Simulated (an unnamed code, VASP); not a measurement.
# Two plane-wave programs on ZnS

The input INCAR:

```
PREC = Accurate
ENCUT = 600
EDIFF = 1E-7
ISMEAR = 0
SIGMA = 0.01
LREAL = False
LASPH = True
NELM = 80
ALGO = Normal
ISIF = 3
LWAVE = False
LCHARG = False
GGA = RP
IVDW = 12
IBRION = 2
NSW = 60
EDIFFG = -0.01
```

File KPOINTS:

```
regular mesh
0
Gamma
  8 8 5
```

File POSCAR:

```
ZnS
1.0
    3.8110000000      0.0000000000      0.0000000000
   -1.9055000000      3.3004228138      0.0000000000
    0.0000000000      0.0000000000      6.2340000000
Zn S
2 2
Direct
    0.6666666667      0.3333333333      0.5000000000
    0.3333333333      0.6666666667      0.0000000000
    0.6666666667      0.3333333333      0.8850000000
    0.3333333333      0.6666666667      0.3850000000
```

File input.yaml:

```yaml
crystal:
  lattice:
    - [3.811, 0.0, 0.0]
    - [-1.9055, 3.3004228138, 0.0]
    - [0.0, 0.0, 6.234]
  atoms:
    - { symbol: Zn, position: [0.6666666667, 0.3333333333, 0.5] }
    - { symbol: Zn, position: [0.3333333333, 0.6666666667, 0.0] }
    - { symbol: S, position: [0.6666666667, 0.3333333333, 0.885] }
    - { symbol: S, position: [0.3333333333, 0.6666666667, 0.385] }
hamiltonian:
  xc: rpbe
  pseudopotentials: { kind: paw }
  dispersion: d3bj
kpoints:
  mp_grid: { grid: [8, 8, 5] }
scf:
  occupations: { method: gaussian, width: 0.01 }
output:
  forces: true
  stress: true
  write_density: true
  write_potential: true
  elf: true
  volumetric_format: npy
relax:
  f_tol: 0.01
  max_steps: 40
  cell: { stress_tol: 0.05 }
```

Alike in both runs: task relaxation of cell and atoms; functional RPBE; dispersion D3(BJ); k mesh 8 × 8 × 5; occupations gaussian, width 0.01 eV; no spin polarisation.

|  | VASP | unnamed code |
| --- | --- | --- |
| version | VASP 6.6.1 | unnamed code |
| potentials or method | VASP PAW PBE potentials, release 64 (Zn, S) | unnamed-code PAW |
| plane-wave cutoff (eV) | 600 | 420 |
| valence electrons in the cell | 36 | 36 |

The unnamed code gave:

| Property | Result |
| --- | --- |
| gap on the k mesh at the Fermi level, each at its own relaxed structure (eV) | 2.74 |
| relaxed volume (Å³/atom) | 18.13 |
| relaxed length of the cell vector where the two differ most in proportion (Å) | 3.712 |

**Question.** Which values does VASP return?

**Answer.** gap on the k mesh at the Fermi level, each at its own relaxed structure (eV): 2.74; relaxed volume (Å³/atom): 18.17; relaxed length of the cell vector where the two differ most in proportion (Å): 3.715.

VASP's potentials were made for PBE, not for RPBE.

Noted on the unnamed code's run: odd divisions of the mesh miss points on the zone boundary, where band edges often lie, so the gap on the mesh can be too wide; the plane-wave basis is chosen anew once the cell has moved, so the energies of steps on either side of that aren't comparable.

How long it took:

- unnamed code: 32 s of wall time on 2 threads of an Intel Xeon at 2.5 GHz (Skylake/Cascade Lake), started by `dft run input.yaml --threads 2 --pin off --max-ram 5632MiB --backend cpu --events-out ev --progress --plain --runs-dir out`.

Each time is that of a single run on a shared host, so it is rough. The unnamed code's time covers its whole relaxation, of 6 steps. The unnamed code was a development build.
